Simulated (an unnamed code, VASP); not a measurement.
ZnS: VASP beside the unnamed code

INCAR

```
SYSTEM = ZnS
PREC     = Accurate       ! precision mode
ENCUT    = 520            ! plane-wave cutoff, eV
EDIFF    = 1E-6           ! SCF threshold, eV
ISMEAR   = 0              ! smearing method
SIGMA    = 0.05           ! smearing width, eV
LREAL    = .FALSE.        ! projectors in reciprocal space
LASPH    = .TRUE.         ! aspherical terms in the spheres
NELM     = 60             ! most SCF steps
ALGO     = Normal         ! electronic algorithm
ISIF     = 2              ! what is computed and relaxed
LWAVE    = .FALSE.        ! write WAVECAR
LCHARG   = .TRUE.         ! write CHGCAR
LELF     = .TRUE.         ! ELF
LVHAR    = .TRUE.       
NBANDS   = 36             ! bands
```

File KPOINTS:

```
regular mesh
0
G
  8 8 3
  0 0 0
```

Contents of POSCAR:

```
ZnS
1.0
    2.7046500000     -2.7046500000      0.0000000000
    2.7046500000      0.0000000000     -2.7046500000
    5.6797650000      5.1388350000      5.4093000000
Zn S
3 3
Direct
    0.6541633333      0.6666666667      0.1250333333
   -0.0791700000      0.0000000000      0.7917000000
    0.2874966667      0.3333333333      0.4583666667
    0.5791633333      0.6666666667      0.8750333333
    0.9458300000      1.0000000000      0.5417000000
    0.3124966667      0.3333333333      0.2083666667
```

Input for the unnamed code:

```yaml
crystal:
  lattice:
    - [2.70465, -2.70465, 0.0]
    - [2.70465, 0.0, -2.70465]
    - [5.679765, 5.138835, 5.4093]
  atoms:
    - { symbol: Zn, position: [0.6541633333, 0.6666666667, 0.1250333333] }
    - { symbol: Zn, position: [-0.07917, 0.0, 0.7917] }
    - { symbol: Zn, position: [0.2874966667, 0.3333333333, 0.4583666667] }
    - { symbol: S, position: [0.5791633333, 0.6666666667, 0.8750333333] }
    - { symbol: S, position: [0.94583, 1.0, 0.5417] }
    - { symbol: S, position: [0.3124966667, 0.3333333333, 0.2083666667] }
basis:
  ecutwfc: 420
kpoints:
  mp_grid: { grid: [8, 8, 3] }
hamiltonian:
  xc: lda
scf:
  occupations: { method: gaussian, width: 0.05 }
output:
  forces: true
  stress: true
  eigenvalues: true
```

Alike in both runs: task single point; functional LDA; k mesh 8 × 8 × 3; occupations gaussian, width 0.05 eV; no spin polarisation.

|  | VASP | unnamed code |
| --- | --- | --- |
| version | VASP 6.6.1 | unnamed code |
| potentials or method | VASP PAW LDA potentials, release 64 (Zn, S) | scalar-relativistic, plane waves, PAW |
| plane-wave cutoff (eV) | 520 | 420 |
| valence electrons in the cell | 54 | 54 |

```tsv
	VASP	unnamed code	unnamed code less VASP
gap on the k mesh at the Fermi level (eV)	1.76	1.73	-0.030
least direct gap on the mesh (eV)	1.76	1.73	-0.030
pressure (GPa)	-4.7	-4.9	-0.19
traceless stress, the component that is largest in VASP (GPa)	-0.87	-0.87	-0.005
rms of the force components (eV/Å)	0.088	0.089	+0.0004
```

LDA's correlation is that of Perdew and Zunger in VASP and of Perdew and Wang (1992) in the unnamed code. Atom by atom the forces differ by 0.001 eV/Å (rms over components).

Cost of the runs:

|  | VASP | unnamed code |
| --- | --- | --- |
| wall time | not given | 6.1 s |
| run on | 1 core | 2 threads |
| processor | Intel Xeon 8259CL | AMD EPYC 9R45 (Zen 5) |
| launch command | `mpirun -np 1 vasp_std > vasp.out` | `dft run input.yaml --threads 2 --pin off --max-ram 5120MiB --backend cpu --events-out ev --progress --plain --runs-dir out` |

Each run was timed once on a shared host, so it is rough. A run may also have computed things that aren't shown. The unnamed code was a development build.
